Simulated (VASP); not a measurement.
Wanted: the native input for a VASP 6.6.1 run.

```yaml
Task: single point
Functional: PBE
Potentials_or_basis: VASP PAW PBE potentials, release 64 (Be, Zn, Te)
Cutoff: 520 eV
k_mesh: 2 × 2 × 2
Occupations: gaussian, width 0.1 eV
Spin: no spin polarisation
Dipole_correction: no
Further_INCAR_settings: LREAL = Auto; ALGO = Normal; EDIFF = 1e-07; NBANDS = 76
```

The structure of BeZn3Te4 lies in POSCAR:

```
BeZn3Te4
1.0
   -0.0003538311      0.0002728153     -7.0126375615
   -0.0011544658     -7.3604173658      0.0002182170
   -8.5679914672      0.0004559395     -0.0000939731
Be Zn Te
2 6 8
Direct
    0.5019660101      0.8310362645      0.5000000843
    0.0019008516      0.1689792104      0.9999754087
    0.4990560164      0.8420401636      1.0000479201
    0.9980003850      0.6685355024      0.2490102858
    0.9979784066      0.6685146488      0.7510911987
    0.9990995943      0.1579315362      0.4998816020
    0.4979157503      0.3315251149      0.7489242430
    0.4980573999      0.3314102120      0.2510921073
    0.6176693786      0.6751838782      0.7378538349
    0.6177044040      0.6751282226      0.2621889951
    0.1180905332      0.8541485950      1.0000330628
    0.1495743744      0.8258435335      0.5000244912
    0.1177476011      0.3248821234      0.2377649602
    0.1176364580      0.3248613591      0.7620909669
    0.6494876306      0.1741308328      0.9999741728
    0.6181152059      0.1458488027      0.5000466660
```

These files were run (other wordings do the same):

INCAR

```
PREC = Accurate
ENCUT = 520
EDIFF = 1E-7
ISMEAR = 0
SIGMA = 0.1
LREAL = Auto
LASPH = True
NELM = 100
ALGO = Normal
ISIF = 2
LWAVE = False
LCHARG = False
GGA = PE
NBANDS = 76
```

KPOINTS

```
Automatic mesh
0
Gamma
  2 2 2
```

Potentials or basis: VASP PAW PBE potentials, release 64 (Be, Zn, Te).

Run with:

```bash
$ cat potpaw_PBE.64/Be/POTCAR potpaw_PBE.64/Zn/POTCAR potpaw_PBE.64/Te/POTCAR > POTCAR
$ mpirun -np 1 vasp_std > vasp.out
```

Results of the run:

```
Pressure               : 0.1 GPa
Largest force          : 0.009 eV/Å
Band gap on the k mesh : 1.62 eV
```

Caveat: the k points lie up to 0.45 Å⁻¹ apart; spin-orbit coupling is left out, which moves the levels of the heavy elements.

Run time: 11 min on 1 thread of Intel Xeon 8259CL, with other jobs on the host, peak memory 0.51 GiB.
